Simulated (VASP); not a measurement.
Here is a VASP 6.6.1 calculation.

File INCAR:

```
PREC = Accurate ; ENCUT = 400
EDIFF = 1E-6 ; ISMEAR = 0
SIGMA = 0.04 ; LREAL = False
LASPH = True ; NELM = 120
ALGO = Normal ; ISIF = 2
LWAVE = False ; LCHARG = False
LDIPOL = True ; IDIPOL = 3
DIPOL = 0.5 0.5 0.358 ; GGA = PS
IVDW = 13 ; NBANDS = 20
GGA_COMPAT = False ; NELMDL = -8
```

File KPOINTS:

```
Automatic mesh
0
Gamma
  12 12 1
```

File POSCAR:

```
TeWSe
1.0
    3.3146613598      0.0000000000      0.0000000000
   -1.6573306799      2.8705809425      0.0000000000
    0.0000000000      0.0000000000     26.2800000000
Se W Te
1 1 1
Direct
    0.6666666667      0.3333333333      0.2928171322
    0.3333333333      0.6666666667      0.3552891192
    0.6666666667      0.3333333333      0.4272148546
```

Potentials or basis: VASP PAW PBE potentials, release 64 (Se, W_sv, Te).

Run with:

```console
$ cat potpaw_PBE.64/Se/POTCAR potpaw_PBE.64/W_sv/POTCAR potpaw_PBE.64/Te/POTCAR > POTCAR
$ mpirun -np 1 vasp_std > vasp.out
```

Question: What does it give for the band gap on the k mesh?

Answer: 1.47 eV, indirect (least direct gap 1.76 eV).

Question: What does it give for the largest force?

Answer: 0.091 eV/Å.

Forces on the atoms (eV/Å):
```
Se   0.000  0.000 -0.057
W    0.000  0.000 -0.034
Te   0.000  0.000  0.091
```

Caveat: the PAW data sets were made with another functional, which shifts forces and pressure a little; spin-orbit coupling is left out, which moves the levels of the heavy elements.

The PBEsol+D4 single point behind this (3 atoms in its input) took 2.8 min (wall time) on one MPI rank of AMD EPYC 7R43 (Zen 3). The host was shared with other jobs, which can slow a run.
